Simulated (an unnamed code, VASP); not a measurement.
## TiNi in VASP and in the unnamed code

INCAR

```
  PREC = Accurate
  ENCUT = 520
  EDIFF = 1E-6
  ISMEAR = -1
  SIGMA = 0.05
  LREAL = F
  LASPH = T
  NELM = 150
  ALGO = Normal
  ISIF = 2
  LWAVE = F
  LCHARG = T
  ISPIN = 2
  MAGMOM = 1 1 1 1
  LORBIT = 11
  LMAXMIX = 4
  GGA = PS
  LELF = T
  LVHAR = T
  NBANDS = 34
```

KPOINTS

```
Automatic mesh
0
Gamma
  7 7 7
```

The input POSCAR:

```
TiNi
1.0
    3.8472576383      0.0000000000      0.0000000000
    0.0000000000      3.8472576383      0.0000000000
    0.0000000000      0.0000000000      3.6603318276
Ni Ti
2 2
Direct
    0.0000000000      0.0000000000      0.0000000000
    0.5000000000      0.5000000000      0.0000000000
    0.5000000000      0.0000000000      0.5191990000
    0.0000000000      0.5000000000      0.4808010000
```

Contents of input.yaml:

```yaml
crystal:
  lattice:
    - [3.8472576383, 0.0, 0.0]
    - [0.0, 3.8472576383, 0.0]
    - [0.0, 0.0, 3.6603318276]
  atoms:
    - { symbol: Ni, position: [0.0, 0.0, 0.0], spin: 1.0 }
    - { symbol: Ni, position: [0.5, 0.5, 0.0], spin: 1.0 }
    - { symbol: Ti, position: [0.5, 0.0, 0.519199], spin: 1.0 }
    - { symbol: Ti, position: [0.0, 0.5, 0.480801], spin: 1.0 }
hamiltonian:
  xc: pbesol
  pseudopotentials: { kind: paw }
magnetization:
  spin_polarized: true
kpoints:
  mp_grid: { grid: [7, 7, 7] }
scf:
  occupations: { method: fermi_dirac, width: 0.05 }
output:
  forces: true
  stress: true
  eigenvalues: true
  write_density: true
  write_potential: true
  elf: true
  volumetric_format: npy
```

Alike in both runs: task single point; functional PBEsol; k mesh 7 × 7 × 7; occupations fermi-dirac, width 0.05 eV; collinear spin.

|  | VASP | unnamed code |
| --- | --- | --- |
| version | VASP 6.6.1 | unnamed code |
| potentials or method | VASP PAW PBE potentials, release 64 (Ni, Ti_sv) | unnamed-code PAW |
| plane-wave cutoff (eV) | 520 | 420 |
| valence electrons in the cell | 44 | 60 |

VASP gave:

| Quantity | Value |
| --- | --- |
| gap on the k mesh at the Fermi level (eV) | none |
| pressure (GPa) | -8.0 |
| traceless stress, the component that is largest in VASP (GPa) | -2.85 |
| rms of the force components (eV/Å) | 0.031 |
| net moment per atom (μB) | 0.00 |

Problem. Estimate the unnamed code's values.

Solution. gap on the k mesh at the Fermi level (eV): none; pressure (GPa): -8.0; traceless stress, the component that is largest in VASP (GPa): -2.74; rms of the force components (eV/Å): 0.033; net moment per atom (μB): 0.00.

VASP's potentials were made for PBE, not for PBEsol. Atom by atom the forces differ by 0.002 eV/Å (rms over components). A gap of «none» marks a metal or a gap that the smearing closes. With one functional, cell and mesh, what is left measures potentials, basis and numerics. VASP's potentials hold 44 valence electrons a cell and the unnamed code's 60, so a difference there can come from the potentials and not from the codes.

Cost of the runs:

- unnamed code: 21 s of wall time on 1 thread of an Intel Xeon at 2.3 GHz, started by `dft run input.yaml --threads 1 --pin off --max-ram 3584MiB --backend cpu --events-out ev --progress --plain --runs-dir out`.

Each time is that of a single run on a shared host, so it is rough. A run may also have computed things that aren't shown. The unnamed code was a development build.
